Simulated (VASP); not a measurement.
Write the native input for VASP 6.6.1 that does the following.

- Task: single point
- Functional: RPBE
- Potentials or basis: VASP PAW PBE potentials, release 64 (Au, Ag)
- Cutoff: 400 eV
- k mesh: 12 × 12 × 1
- Occupations: gaussian, width 0.1 eV
- Spin: no spin polarisation
- Dipole correction: yes
- Further INCAR settings: ALGO = Normal; EDIFF = 1e-06; NBANDS = 36; NELMDL = -8

The structure of AgAu4 lies in POSCAR:

```
AgAu4
1.0
    2.9684344362      0.0000000000      0.0000000000
   -1.4842172181      2.5707396313      0.0000000000
    0.0000000000      0.0000000000     26.2711497037
Au Ag
4 1
Direct
    0.6666666667      0.3333333333      0.3235488396
    0.3333333333      0.6666666667      0.4158065669
    0.0000000000      0.0000000000      0.5071183425
    0.6666666667      0.3333333333      0.5997802652
    0.0000000000      0.0000000000      0.6927624227
```

The input as run:

INCAR

```
  PREC = Accurate
  ENCUT = 400
  EDIFF = 1E-6
  ISMEAR = 0
  SIGMA = 0.1
  LREAL = False
  LASPH = True
  NELM = 120
  ALGO = Normal
  ISIF = 2
  LWAVE = False
  LCHARG = True
  LDIPOL = True
  IDIPOL = 3
  DIPOL = 0.5 0.5 0.508
  GGA = RP
  LELF = True
  LVHAR = True
  LVACPOTAV = True
  NBANDS = 36
  GGA_COMPAT = False
  NELMDL = -8
```

KPOINTS

```
Automatic mesh
0
Gamma
  12 12 1
```

Potentials or basis: VASP PAW PBE potentials, release 64 (Au, Ag).

Launch:

```bash
$ cat potpaw_PBE.64/Au/POTCAR potpaw_PBE.64/Ag/POTCAR > POTCAR
$ mpirun -np 1 vasp_std > vasp.out
```

Results of the run:

```yaml
Largest_force: 0.119 eV/Å
Band_gap_on_the_k_mesh: zero (an odd number of electrons rules out a gap without spin polarisation)
```

Caveat: the PAW data sets were made with another functional, which shifts forces and pressure a little; spin-orbit coupling is left out, which moves the levels of the heavy elements.

Run time: 3.2 min on 1 thread of Intel Xeon 8481C, with other jobs on the host, peak memory 0.3 GiB.
